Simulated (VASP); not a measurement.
# KI in VASP: single point with r2SCAN

Aim: the single point of KI with r2SCAN.

Program: VASP 6.6.1. These are calculated values, not measurements. Logs are shortened: lines on timing, memory, paths and dates and some standing lists are left out, and cuts for length are marked.

## Step 1: The cell of the first run

The cell holds a wire or tube with vacuum around it, 2 atoms: a = 10.400 Å, b = 9.300 Å, c = 6.509 Å, α = 90.00°, β = 90.00°, γ = 90.00°.

## Step 2: Single point, r2SCAN, collinear spin

The input, POSCAR:

```
KI
1.0
   10.4000000000      0.0000000000      0.0000000000
    0.0000000000      9.3000000000      0.0000000000
    0.0000000000      0.0000000000      6.5089536489
K I
1 1
Direct
    0.4994426567      0.5000000000      0.0000000000
    0.5005573433      0.5000000000      0.5000000000
```

The input, INCAR.step1:

```
SYSTEM = KI
ALGO     = Normal         ! electronic algorithm
EDIFF    = 1E-4           ! SCF threshold, eV
ENCUT    = 520            ! plane-wave cutoff, eV
GGA      = PE             ! functional
ISMEAR   = 0              ! smearing method
ISPIN    = 2              ! spin polarisation
LASPH    = .TRUE.         ! aspherical terms in the spheres
LCHARG   = .FALSE.        ! write CHGCAR
LREAL    = .FALSE.        ! projectors in reciprocal space
LWAVE    = .TRUE.         ! write WAVECAR
MAGMOM   = 0.5 0.5        ! initial moments
NBANDS   = 19             ! bands
NELM     = 150            ! most SCF steps
PREC     = Accurate       ! precision mode
SIGMA    = 0.05           ! smearing width, eV
```

The input, INCAR.step2:

```
SYSTEM = KI
ALGO     = Normal         ! electronic algorithm
EDIFF    = 1E-7           ! SCF threshold, eV
ENCUT    = 520            ! plane-wave cutoff, eV
ISIF     = 2              ! what is computed and relaxed
ISMEAR   = 0              ! smearing method
ISPIN    = 2              ! spin polarisation
ISTART   = 1            
LASPH    = .TRUE.         ! aspherical terms in the spheres
LCHARG   = .FALSE.        ! write CHGCAR
LMIXTAU  = .TRUE.       
LORBIT   = 11             ! projections on sites
LREAL    = .FALSE.        ! projectors in reciprocal space
LWAVE    = .FALSE.        ! write WAVECAR
MAGMOM   = 0.5 0.5        ! initial moments
METAGGA  = R2SCAN         ! meta-GGA
NBANDS   = 19             ! bands
NELM     = 150            ! most SCF steps
PREC     = Accurate       ! precision mode
SIGMA    = 0.05           ! smearing width, eV
```

The input, KPOINTS:

```
k-points
0
G
  1 1 11
  0 0 0
```

Potentials or basis: VASP PAW PBE potentials, release 64 (K_sv, I).

The run is started by

```bash
$ cat potpaw_PBE.64/K_sv/POTCAR potpaw_PBE.64/I/POTCAR > POTCAR
$ cp INCAR.step1 INCAR
$ mpirun -np 1 vasp_std > vasp.out
$ cp INCAR.step2 INCAR
$ mpirun -np 1 vasp_std > vasp.out
```

OUTCAR:

```text
SYSTEM = KI
   EDIFF = 1E-7
   ENCUT = 520
   ISIF = 2
   ISMEAR = 0
   ISPIN = 2
   ISTART = 1
   LASPH = .TRUE.
   LORBIT = 11
   LREAL = .FALSE.
   METAGGA = R2SCAN
   NELM = 150
   PREC = Accurate

 ion  position               nearest neighbor table
   1  0.499  0.500  0.000-   2 3.25   2 3.25
   2  0.501  0.500  0.500-   1 3.25   1 3.25

  LATTYP: Found a simple orthorhombic cell.
 ALAT       =     6.5089536489
 B/A-ratio  =     1.4288010795
 C/A-ratio  =     1.5977990567

  Lattice vectors:

 A1 = (   0.0000000000,   0.0000000000,  -6.5089536489)
 A2 = (   0.0000000000,   9.3000000000,   0.0000000000)
 A3 = (  10.4000000000,   0.0000000000,   0.0000000000)

Analysis of symmetry for initial positions (statically):
=====================================================================
 Subroutine PRICEL returns:
 Original cell was already a primitive cell.

 Routine SETGRP: Setting up the symmetry group for a
 simple orthorhombic supercell.

 Subroutine GETGRP returns: Found  4 space group operations
 (whereof  4 operations were pure point group operations)
 out of a pool of  8 trial point group operations.

The static configuration has the point symmetry C_2v.

Analysis of symmetry for dynamics (positions and initial velocities):
=====================================================================
 Subroutine PRICEL returns:
 Original cell was already a primitive cell.

 Routine SETGRP: Setting up the symmetry group for a
 simple orthorhombic supercell.

 Subroutine GETGRP returns: Found  4 space group operations
 (whereof  4 operations were pure point group operations)
 out of a pool of  8 trial point group operations.

The dynamic configuration has the point symmetry C_2v.

Analysis of structural, dynamic, and magnetic symmetry:
=====================================================================
 Subroutine PRICEL returns:
 Original cell was already a primitive cell.

 Routine SETGRP: Setting up the symmetry group for a
 simple orthorhombic supercell.

 Subroutine GETGRP returns: Found  4 space group operations
 (whereof  4 operations were pure point group operations)
 out of a pool of  8 trial point group operations.

The overall configuration has the point symmetry C_2v.

 Subroutine INISYM returns: Found  4 space group operations
 (whereof  4 operations are pure point group operations),
 and found     1 'primitive' translations

----------------------------------------------------------------------------------------

                                     Primitive cell

  volume of cell :     629.5460

  direct lattice vectors                    reciprocal lattice vectors
    10.400000000  0.000000000  0.000000000     0.096153846  0.000000000  0.000000000
     0.000000000  9.300000000  0.000000000     0.000000000  0.107526882  0.000000000
     0.000000000  0.000000000  6.508953649     0.000000000  0.000000000  0.153634525

  length of vectors
    10.400000000  9.300000000  6.508953649     0.096153846  0.107526882  0.153634525

  position of ions in fractional coordinates (direct lattice)
     0.499442657  0.500000000  0.000000000
     0.500557343  0.500000000  0.500000000

  ion indices of the primitive-cell ions
   primitive index   ion index
                 1           1
                 2           2

----------------------------------------------------------------------------------------

 KPOINTS: k-points

Automatic generation of k-mesh.
 Grid dimensions read from file:
 generate k-points for:    1    1   11

 Generating k-lattice:

  Cartesian coordinates                     Fractional coordinates (reciprocal lattice)
     0.096153846  0.000000000  0.000000000     1.000000000  0.000000000  0.000000000
     0.000000000  0.107526882  0.000000000     0.000000000  1.000000000  0.000000000
     0.000000000  0.000000000  0.013966775     0.000000000  0.000000000  0.090909091

  Length of vectors
     0.096153846  0.107526882  0.013966775

  Shift w.r.t. Gamma in fractional coordinates (k-lattice)
     0.000000000  0.000000000  0.000000000

 Subroutine IBZKPT returns following result:
 ===========================================

 Found      6 irreducible k-points:

 Following reciprocal coordinates:
            Coordinates               Weight
  0.000000  0.000000  0.000000      1.000000
  0.000000  0.000000  0.090909      2.000000
  0.000000  0.000000  0.181818      2.000000
  0.000000  0.000000  0.272727      2.000000
  0.000000  0.000000  0.363636      2.000000
  0.000000  0.000000  0.454545      2.000000
   k-points           NKPTS =      6   k-points in BZ     NKDIM =      6   number of bands    NBANDS=     19
   number of dos      NEDOS =    301   number of ions     NIONS =      2
   total plane-waves  NPLWV = 268800
   dimension x,y,z NGX =    80 NGY =   70 NGZ =   48
   dimension x,y,z NGXF=   160 NGYF=  140 NGZF=   96
   ions per type =               1   1
   NGX,Y,Z   is equivalent  to a cutoff of  12.79, 12.51, 12.26 a.u.
   NGXF,Y,Z  is equivalent  to a cutoff of  25.58, 25.03, 24.52 a.u.
 SYSTEM =  KI
   PREC   = accura    normal or accurate (medium, high low for compatibility)
   ISTART =      1    job   : 0-new  1-cont  2-samecut
   ICHARG =      0    charge: 1-file 2-atom 10-const
   ISPIN  =      2    spin polarized calculation?
   LNONCOLLINEAR =      F non collinear calculations
   LSORBIT =      F    spin-orbit coupling
   LASPH  =      T    aspherical Exc in radial PAW
   ENCUT  =  520.0 eV  38.22 Ry    6.18 a.u.  19.34 17.29 12.10*2*pi/ulx,y,z
   NELM   =    150;   NELMIN=  2; NELMDL=  0     # of ELM steps
   EDIFF  = 0.1E-06   stopping-criterion for ELM
   LREAL  =      F    real-space projection
   EDIFFG = 0.1E-05   stopping-criterion for IOM
   NSW    =      0    number of steps for IOM
   IBRION =     -1    ionic relax: 0-MD 1-quasi-New 2-CG
   NFREE  =      0    steps in history (QN), initial steepest desc. (CG)
   ISIF   =      2    stress and relaxation
   ISYM   =      2    0-nonsym 1-usesym 2-fastsym
   POTIM  = 0.5000    time-step for ionic-motion
   TEBEG  =    0.0;   TEEND  =   0.0 temperature during run
   PSTRESS=    0.0 pullay stress
   NELECT =      16.0000    total number of electrons
   NUPDOWN=      -1.0000    fix difference up-down
   EMIN   =  10.00;   EMAX   =-10.00  energy-range for DOS
   EFERMI =   0.00;   METHOD = LEGACY
   ISMEAR =     0;   SIGMA  =   0.05  broadening in eV -4-tet -1-fermi 0-gaus
   EFERMI_NEDOS =   21; number of points for ismear=-14 and -15
   IALGO  =     38    algorithm
   IMIX   =      4    mixing-type and parameters
     AMIX     =   0.40;   BMIX     =  1.00
     AMIX_MAG =   1.60;   BMIX_MAG =  1.00
  volume/ion in A,a.u.               =     314.77      2124.19
  Fermi-wavevector in a.u.,A,eV,Ry     =   0.481326  0.909574  3.152121  0.231674
  Thomas-Fermi vector in A             =   1.479358
   LORBIT       =     11    0 simple, 1 ext, 2 COOP (PROOUT), +10 PAW based schemes
   METAGGA = R2SCAN    functional components
   LHFCALC =     F    Hartree Fock is set to
   AEXX    =    0.0000 exact exchange contribution
   IVDW    =     0    specifies the selected vdW correction
   LEPSILON=     F    determine dielectric tensor
   LRPA    =     F    only Hartree local field effects (RPA)
 spin polarized calculation
 Gauss-broadening in eV      SIGMA  =   0.05
  energy-cutoff  :      520.00
  volume of cell :      629.55
 maximum number of plane-waves:     16980
 NGX is ok and might be reduce to    80

 number of electron      16.0000000 magnetization      -0.0000003

 number of electron      16.0000000 magnetization       0.0000005

 Free energy of the ion-electron system (eV)
  ---------------------------------------------------
  ext. energy  EPLUGINS =         0.00000000
  ---------------------------------------------------
  free energy    TOTEN  =       -33.03645677 eV

  energy without entropy =      -33.03645677  energy(sigma->0) =      -33.03645677

 E-fermi :  -4.5324     XC(G=0):  -1.4968

 val. band max:       -4.8730267930   @ k =   0.0000   0.0000   0.0000
 cond. band min:      -0.1893622820   @ k =   0.0000   0.0000   0.0000
 fundamental gap:      4.6836645110
 Fermi energy:        -4.5323559887

 spin component 1

 k-point     1 :       0.0000    0.0000    0.0000
  band No.  band energies     occupation
      1     -35.7493      1.00000
      2     -18.5158      1.00000
      3     -18.5156      1.00000
      4     -18.3624      1.00000
      5     -15.1827      1.00000
      6      -5.1116      1.00000
[... 11 lines left out ...]
     18       3.3158      0.00000
     19       3.3600      0.00000

 k-point     2 :       0.0000    0.0000    0.0909
  band No.  band energies     occupation
      1     -35.7493      1.00000
      2     -18.5158      1.00000
      3     -18.5156      1.00000
      4     -18.3660      1.00000
      5     -15.1731      1.00000
      6      -5.1532      1.00000
[... 80 lines left out ...]
 k-point     6 :       0.0000    0.0000    0.4545
  band No.  band energies     occupation
      1     -35.7493      1.00000
      2     -18.5155      1.00000
      3     -18.5153      1.00000
      4     -18.4064      1.00000
      5     -15.0631      1.00000
      6      -5.5834      1.00000
[... 11 lines left out ...]
     18       3.1159      0.00000
     19       3.2440      0.00000
 Fermi energy:        -4.5323559887

 spin component 2

 k-point     1 :       0.0000    0.0000    0.0000
  band No.  band energies     occupation
      1     -35.7493      1.00000
      2     -18.5158      1.00000
      3     -18.5156      1.00000
      4     -18.3624      1.00000
      5     -15.1827      1.00000
      6      -5.1116      1.00000
[... 11 lines left out ...]
     18       3.3138      0.00000
     19       3.3589      0.00000

 k-point     2 :       0.0000    0.0000    0.0909
  band No.  band energies     occupation
      1     -35.7493      1.00000
      2     -18.5158      1.00000
      3     -18.5156      1.00000
      4     -18.3660      1.00000
      5     -15.1731      1.00000
      6      -5.1532      1.00000
[... 80 lines left out ...]
 k-point     6 :       0.0000    0.0000    0.4545
  band No.  band energies     occupation
      1     -35.7493      1.00000
      2     -18.5155      1.00000
      3     -18.5153      1.00000
      4     -18.4064      1.00000
      5     -15.0631      1.00000
      6      -5.5834      1.00000
[... 11 lines left out ...]
     18       3.1144      0.00000
     19       3.2419      0.00000

------------------------ aborting loop because EDIFF is reached ----------------------------------------

  FORCE on cell =-STRESS in cart. coord.  units (eV):
  Direction    XX          YY          ZZ          XY          YZ          ZX
  --------------------------------------------------------------------------------------
  -------------------------------------------------------------------------------------
  Total       -0.0022282      0.0240618      0.0192742      0.0000000      0.0000000      0.0000000
  in kB       -0.0056708      0.0612365      0.0490523      0.0000000      0.0000000      0.0000000
  external PRESSURE =       0.0348727 kB  Pullay stress =       0.0000000 kB

 VOLUME and BASIS-vectors are now :
 -----------------------------------------------------------------------------
  energy-cutoff  :      520.00
  volume of cell :      629.55
      direct lattice vectors                 reciprocal lattice vectors
    10.400000000  0.000000000  0.000000000     0.096153846  0.000000000  0.000000000
     0.000000000  9.300000000  0.000000000     0.000000000  0.107526882  0.000000000
     0.000000000  0.000000000  6.508953649     0.000000000  0.000000000  0.153634525

 POSITION                                       TOTAL-FORCE (eV/Angst)
 -----------------------------------------------------------------------------------
      5.19420      4.65000      0.00000         0.000529      0.000000      0.000000
      5.20580      4.65000      3.25448        -0.000529      0.000000      0.000000
 -----------------------------------------------------------------------------------
    total drift:                               -0.000271     -0.000000      0.000005

  FREE ENERGIE OF THE ION-ELECTRON SYSTEM (eV)
  ---------------------------------------------------
  free  energy   TOTEN  =       -33.0364567703 eV

  energy  without entropy=      -33.0364567703  energy(sigma->0) =      -33.03645677

 total charge

# of ion       s       p       d       tot
------------------------------------------
    1        1.957   5.680   0.019   7.656
    2        1.490   2.890   0.000   4.381
--------------------------------------------------
tot          3.447   8.570   0.019  12.036

 magnetization (x)

# of ion       s       p       d       tot
------------------------------------------
    1        0.000  -0.000   0.000  -0.000
    2        0.000   0.000  -0.000   0.000
--------------------------------------------------
tot          0.000   0.000   0.000   0.000
```

Run time: 22 min. Hardware: 1 thread of Intel Xeon 6975P-C (Granite Rapids), shared host; peak memory 1.1 GiB.

Results:

```yaml
Free_energy: -33.0365 eV
Band_gap_on_the_k_mesh: 4.68 eV
Net_moment: 0.00 μB per cell
Valence_electrons_inside_the_program's_atomic_spheres: K 7.66; I 4.38
```

Levels at points of the mesh, in eV from the valence-band top:
Spin up:
| k point | band 4 | band 5 | band 6 | band 7 | band 8 | band 9 | band 10 | band 11 | band 12 | band 13 |
| --- | --- | --- | --- | --- | --- | --- | --- | --- | --- | --- |
| (0.00, 0.00, 0.00) | -13.49 | -10.31 | -0.24 | 0.00 | 0.00 | 4.68 | 6.32 | 6.46 | 6.55 | 6.78 |
Spin down:
| k point | band 6 | band 7 | band 8 | band 9 | band 10 | band 11 |
| --- | --- | --- | --- | --- | --- | --- |
| (0.00, 0.00, 0.00) | -0.24 | 0.00 | 0.00 | 4.68 | 6.32 | 6.46 |

Caveat: the PAW data sets were made with another functional, which shifts forces and pressure a little; spin-orbit coupling is left out, which moves the levels of the heavy elements.
